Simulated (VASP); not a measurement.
# AlCN (P4/mmm) in VASP: single point with PBE

Aim: the single point of AlCN with PBE.

All numbers are computed with VASP 6.6.1; they aren't measurements. Logs are shortened: lines on timing, memory, paths and dates and some standing lists are left out, and cuts for length are marked.

### 1 The cell of the first run

It takes space group P4/mmm (No. 123, tetragonal). Conventional cell: a = 2.907 Å, b = 2.907 Å, c = 4.083 Å, α = 90.00°, β = 90.00°, γ = 90.00°. Within 2.7 Å of Al (site symmetry 4/mmm) lie 2 C at 2.04 Å. C (site symmetry 4/mmm) has 2 Al at 2.04 Å and 4 N at 2.06 Å within 2.7 Å. Within 2.7 Å of N (site symmetry 4/mmm) lie 4 C at 2.06 Å.

The cell was generated, and may not be a known phase.

### 2 Single point, PBE

INCAR reads:

```
PREC = Accurate ; ENCUT = 600
EDIFF = 1E-6 ; ISMEAR = 0
SIGMA = 0.1 ; LREAL = False
LASPH = True ; NELM = 120
ALGO = Normal ; ISIF = 2
LWAVE = False ; LCHARG = True
GGA = PE ; LELF = True
LVHAR = True ; NBANDS = 13
GGA_COMPAT = False
```

KPOINTS reads:

```
Automatic mesh
0
Gamma
  6 6 4
```

POSCAR reads:

```
AlCN
1.0
    2.9069553400      0.0000000000      0.0000000000
    0.0000000000      2.9069553400      0.0000000000
    0.0000000000      0.0000000000      4.0833988000
Al C N
1 1 1
Direct
    0.5000000000      0.5000000000      0.5000000000
    0.5000000000      0.5000000000      0.0000000000
    0.0000000000      0.0000000000      0.0000000000
```

Potentials or basis: VASP PAW PBE potentials, release 64 (Al, C, N).

Started as:

```
$ cat potpaw_PBE.64/Al/POTCAR potpaw_PBE.64/C/POTCAR potpaw_PBE.64/N/POTCAR > POTCAR
$ mpirun -np 1 vasp_std > vasp.out
```

OUTCAR:

```text
PREC = Accurate
   ENCUT = 600
   EDIFF = 1E-6
   ISMEAR = 0
   LREAL = False
   LASPH = True
   NELM = 120
   ISIF = 2
   GGA = PE

 ion  position               nearest neighbor table
   1  0.500  0.500  0.500-   2 2.04   2 2.04
   2  0.500  0.500  0.000-   1 2.04   1 2.04
   3  0.000  0.000  0.000-

  LATTYP: Found a simple tetragonal cell.
 ALAT       =     2.9069553400
 C/A-ratio  =     1.4046995301

  Lattice vectors:

 A1 = (   2.9069553400,   0.0000000000,   0.0000000000)
 A2 = (   0.0000000000,   2.9069553400,   0.0000000000)
 A3 = (   0.0000000000,   0.0000000000,   4.0833988000)

Analysis of symmetry for initial positions (statically):
=====================================================================
 Subroutine PRICEL returns:
 Original cell was already a primitive cell.

 Routine SETGRP: Setting up the symmetry group for a
 simple tetragonal supercell.

 Subroutine GETGRP returns: Found 16 space group operations
 (whereof 16 operations were pure point group operations)
 out of a pool of 16 trial point group operations.

The static configuration has the point symmetry D_4h.

Analysis of symmetry for dynamics (positions and initial velocities):
=====================================================================
 Subroutine PRICEL returns:
 Original cell was already a primitive cell.

 Routine SETGRP: Setting up the symmetry group for a
 simple tetragonal supercell.

 Subroutine GETGRP returns: Found 16 space group operations
 (whereof 16 operations were pure point group operations)
 out of a pool of 16 trial point group operations.

The dynamic configuration has the point symmetry D_4h.

 Subroutine INISYM returns: Found 16 space group operations
 (whereof 16 operations are pure point group operations),
 and found     1 'primitive' translations

----------------------------------------------------------------------------------------

                                     Primitive cell

  volume of cell :      34.5063

  direct lattice vectors                    reciprocal lattice vectors
     2.906955340  0.000000000  0.000000000     0.344002533  0.000000000  0.000000000
     0.000000000  2.906955340  0.000000000     0.000000000  0.344002533  0.000000000
     0.000000000  0.000000000  4.083398800     0.000000000  0.000000000  0.244894033

  length of vectors
     2.906955340  2.906955340  4.083398800     0.344002533  0.344002533  0.244894033

  position of ions in fractional coordinates (direct lattice)
     0.500000000  0.500000000  0.500000000
     0.500000000  0.500000000  0.000000000
     0.000000000  0.000000000  0.000000000

  ion indices of the primitive-cell ions
   primitive index   ion index
                 1           1
                 2           2
                 3           3

----------------------------------------------------------------------------------------

 KPOINTS: Automatic mesh

Automatic generation of k-mesh.
 Grid dimensions read from file:
 generate k-points for:    6    6    4

 Generating k-lattice:

  Cartesian coordinates                     Fractional coordinates (reciprocal lattice)
     0.057333755  0.000000000  0.000000000     0.166666667  0.000000000  0.000000000
     0.000000000  0.057333755  0.000000000     0.000000000  0.166666667  0.000000000
     0.000000000  0.000000000  0.061223508     0.000000000  0.000000000  0.250000000

  Length of vectors
     0.057333755  0.057333755  0.061223508

  Shift w.r.t. Gamma in fractional coordinates (k-lattice)
     0.000000000  0.000000000  0.000000000

 Subroutine IBZKPT returns following result:
 ===========================================

 Found     30 irreducible k-points:

 Following reciprocal coordinates:
            Coordinates               Weight
  0.000000  0.000000  0.000000      1.000000
  0.166667  0.000000  0.000000      4.000000
  0.333333  0.000000  0.000000      4.000000
  0.500000  0.000000  0.000000      2.000000
  0.166667  0.166667  0.000000      4.000000
  0.333333  0.166667  0.000000      8.000000
[... 16 lines left out ...]
  0.333333  0.000000  0.500000      4.000000
  0.500000  0.000000  0.500000      2.000000
 [... further k-points ...]
   k-points           NKPTS =     30   k-points in BZ     NKDIM =     30   number of bands    NBANDS=     13
   number of dos      NEDOS =    301   number of ions     NIONS =      3
   total plane-waves  NPLWV =  20736
   dimension x,y,z NGX =    24 NGY =   24 NGZ =   36
   dimension x,y,z NGXF=    48 NGYF=   48 NGZF=   72
   ions per type =               1   1   1
   NGX,Y,Z   is equivalent  to a cutoff of  13.73, 13.73, 14.66 a.u.
   NGXF,Y,Z  is equivalent  to a cutoff of  27.45, 27.45, 29.31 a.u.
 SYSTEM =  unknown system
   PREC   = accura    normal or accurate (medium, high low for compatibility)
   ISTART =      0    job   : 0-new  1-cont  2-samecut
   ICHARG =      2    charge: 1-file 2-atom 10-const
   ISPIN  =      1    spin polarized calculation?
   LNONCOLLINEAR =      F non collinear calculations
   LSORBIT =      F    spin-orbit coupling
   LASPH  =      T    aspherical Exc in radial PAW
   ENCUT  =  600.0 eV  44.10 Ry    6.64 a.u.   5.81  5.81  8.16*2*pi/ulx,y,z
   NELM   =    120;   NELMIN=  2; NELMDL= -5     # of ELM steps
   EDIFF  = 0.1E-05   stopping-criterion for ELM
   LREAL  =      F    real-space projection
[... 7 lines left out ...]
   TEBEG  =    0.0;   TEEND  =   0.0 temperature during run
   PSTRESS=    0.0 pullay stress
   NELECT =      12.0000    total number of electrons
   NUPDOWN=      -1.0000    fix difference up-down
   EMIN   =  10.00;   EMAX   =-10.00  energy-range for DOS
   EFERMI =   0.00;   METHOD = LEGACY
   ISMEAR =     0;   SIGMA  =   0.10  broadening in eV -4-tet -1-fermi 0-gaus
   EFERMI_NEDOS =   21; number of points for ismear=-14 and -15
   IALGO  =     38    algorithm
   IMIX   =      4    mixing-type and parameters
     AMIX     =   0.40;   BMIX     =  1.00
     AMIX_MAG =   1.60;   BMIX_MAG =  1.00
  volume/ion in A,a.u.               =      11.50        77.62
  Fermi-wavevector in a.u.,A,eV,Ry     =   1.151248  2.175544 18.032796  1.325373
  Thomas-Fermi vector in A             =   2.287907
   LORBIT       =      0    0 simple, 1 ext, 2 COOP (PROOUT), +10 PAW based schemes
   GGA     = PE    functional components
   LHFCALC =     F    Hartree Fock is set to
   AEXX    =    0.0000 exact exchange contribution
   IVDW    =     0    specifies the selected vdW correction
   LEPSILON=     F    determine dielectric tensor
   LRPA    =     F    only Hartree local field effects (RPA)
 non-spin polarized calculation
 Gauss-broadening in eV      SIGMA  =   0.10
  energy-cutoff  :      600.00
  volume of cell :       34.51
 maximum number of plane-waves:      1176
 NGX is ok and might be reduce to    24

 number of electron      12.0000000 magnetization

 Free energy of the ion-electron system (eV)
  ---------------------------------------------------
  ext. energy  EPLUGINS =         0.00000000
  ---------------------------------------------------
  free energy    TOTEN  =       -14.94440343 eV

  energy without entropy =      -14.93279897  energy(sigma->0) =      -14.93860120

 E-fermi :   5.8586     XC(G=0): -10.7359

 val. band max:        5.8467518248   @ k =   0.3333   0.0000   0.0000
 cond. band min:       5.8592180179   @ k =   0.5000   0.1667   0.0000
 fundamental gap:      0.0124661931
 Fermi energy:         5.8585748987

 k-point     1 :       0.0000    0.0000    0.0000
  band No.  band energies     occupation
      1     -10.5435      2.00000
      2      -0.8059      2.00000
      3      -0.0729      2.00000
      4       2.2396      2.00000
      5       2.7564      2.00000
      6       2.7564      2.00000
      7       7.1139      0.00000
      8      11.4425      0.00000
      9      11.4425      0.00000
     10      13.0466      0.00000
     11      16.0699      0.00000
     12      16.0699      0.00000
     13      18.4006      0.00000

 k-point     2 :       0.1667    0.0000    0.0000
  band No.  band energies     occupation
      1     -10.1804      2.00000
      2      -1.9785      2.00000
      3       0.2957      2.00000
      4       1.8737      2.00000
      5       3.1266      2.00000
      6       4.2230      2.00000
      7       6.5671      0.00000
      8      10.3574      0.00000
      9      10.5352      0.00000
     10      11.9433      0.00000
     11      16.4067      0.00000
     12      16.6224      0.00000
     13      17.7413      0.00000

 k-point     3 :       0.3333    0.0000    0.0000
  band No.  band energies     occupation
      1      -9.1588      2.00000
      2      -4.3244      2.00000
      3       1.3492      2.00000
      4       2.9356      2.00000
      5       4.1785      2.00000
      6       5.0886      2.00000
      7       5.8468      1.13279
      8       7.8314      0.00000
      9       8.5389      0.00000
     10       9.8237      0.00000
     11      16.5912      0.00000
     12      17.4636      0.00000
     13      18.9330      0.00000

 k-point     4 :       0.5000    0.0000    0.0000
  band No.  band energies     occupation
      1      -8.1800      2.00000
      2      -5.8394      2.00000
      3       2.5388      2.00000
      4       3.6625      2.00000
      5       4.5834      2.00000
      6       5.2653      2.00000
      7       5.4083      2.00000
      8       7.0321      0.00000
      9       7.3929      0.00000
     10       8.2203      0.00000
     11      16.2552      0.00000
     12      18.7387      0.00000
     13      19.0873      0.00000

 k-point     5 :       0.1667    0.1667    0.0000
  band No.  band energies     occupation
      1      -9.8234      2.00000
      2      -2.4169      2.00000
      3       0.6530      2.00000
      4       1.5806      2.00000
      5       2.3858      2.00000
      6       6.0814      0.00162
      7       6.2117      0.00000
      8       8.4197      0.00000
      9      10.6980      0.00000
     10      12.2982      0.00000
     11      13.9822      0.00000
     12      17.0911      0.00000
     13      17.8170      0.00000
[... 257 lines left out ...]
 k-point    22 :       0.1667    0.0000    0.5000
  band No.  band energies     occupation
      1      -9.8995      2.00000
      2      -2.7985      2.00000
      3      -1.5553      2.00000
      4       3.2040      2.00000
      5       3.9716      2.00000
      6       5.9138      0.43474
      7       7.2906      0.00000
      8      10.5992      0.00000
      9      10.8015      0.00000
     10      11.1723      0.00000
     11      13.2698      0.00000
     12      14.5769      0.00000
     13      18.1335      0.00000

 k-point    23 :       0.3333    0.0000    0.5000
  band No.  band energies     occupation
      1      -8.9303      2.00000
      2      -3.9815      2.00000
      3      -1.5040      2.00000
      4       3.4803      2.00000
      5       4.2489      2.00000
      6       5.6045      1.99967
      7       7.9185      0.00000
      8       8.6079      0.00000
      9       9.1810      0.00000
     10       9.8924      0.00000
     11      14.3793      0.00000
     12      15.7378      0.00000
     13      18.5303      0.00000

 k-point    24 :       0.5000    0.0000    0.5000
  band No.  band energies     occupation
      1      -8.0483      2.00000
      2      -5.4133      2.00000
      3       0.0782      2.00000
      4       1.3306      2.00000
      5       5.3188      2.00000
      6       7.1206      0.00000
      7       7.3424      0.00000
      8       7.3434      0.00000
      9       8.4567      0.00000
     10       9.3881      0.00000
     11      15.7119      0.00000
     12      16.8539      0.00000
     13      16.9808      0.00000

 [... further k-points ...]

------------------------ aborting loop because EDIFF is reached ----------------------------------------

  FORCE on cell =-STRESS in cart. coord.  units (eV):
  Direction    XX          YY          ZZ          XY          YZ          ZX
  --------------------------------------------------------------------------------------
  -------------------------------------------------------------------------------------
  Total       -2.5923789     -2.5923789     -4.1201564      0.0000000      0.0000000      0.0000000
  in kB     -120.3678603   -120.3678603   -191.3047583      0.0000000      0.0000000      0.0000000
  external PRESSURE =    -144.0134930 kB  Pullay stress =       0.0000000 kB

 VOLUME and BASIS-vectors are now :
 -----------------------------------------------------------------------------
  energy-cutoff  :      600.00
  volume of cell :       34.51
      direct lattice vectors                 reciprocal lattice vectors
     2.906955340  0.000000000  0.000000000     0.344002533  0.000000000  0.000000000
     0.000000000  2.906955340  0.000000000     0.000000000  0.344002533  0.000000000
     0.000000000  0.000000000  4.083398800     0.000000000  0.000000000  0.244894033

 POSITION                                       TOTAL-FORCE (eV/Angst)
 -----------------------------------------------------------------------------------
      1.45348      1.45348      2.04170         0.000000      0.000000      0.000000
      1.45348      1.45348      0.00000         0.000000      0.000000      0.000000
      0.00000      0.00000      0.00000         0.000000      0.000000      0.000000
 -----------------------------------------------------------------------------------
    total drift:                                0.000000     -0.000000      0.000000

  FREE ENERGIE OF THE ION-ELECTRON SYSTEM (eV)
  ---------------------------------------------------
  free  energy   TOTEN  =       -14.9444034282 eV

  energy  without entropy=      -14.9327989744  energy(sigma->0) =      -14.93860120
```

Run time: 12 s. Hardware: 1 thread of Intel Xeon (Emerald Rapids), shared host; peak memory 0.16 GiB.

What came out:

```
Free energy            : -14.9444 eV
Pressure               : -14.4 GPa
Band gap on the k mesh : zero (bands 6 and 7 overlap by 2.12 eV)
```

Caveat: the k points lie up to 0.38 Å⁻¹ apart, too coarse for converged energies and pressures of a metal.
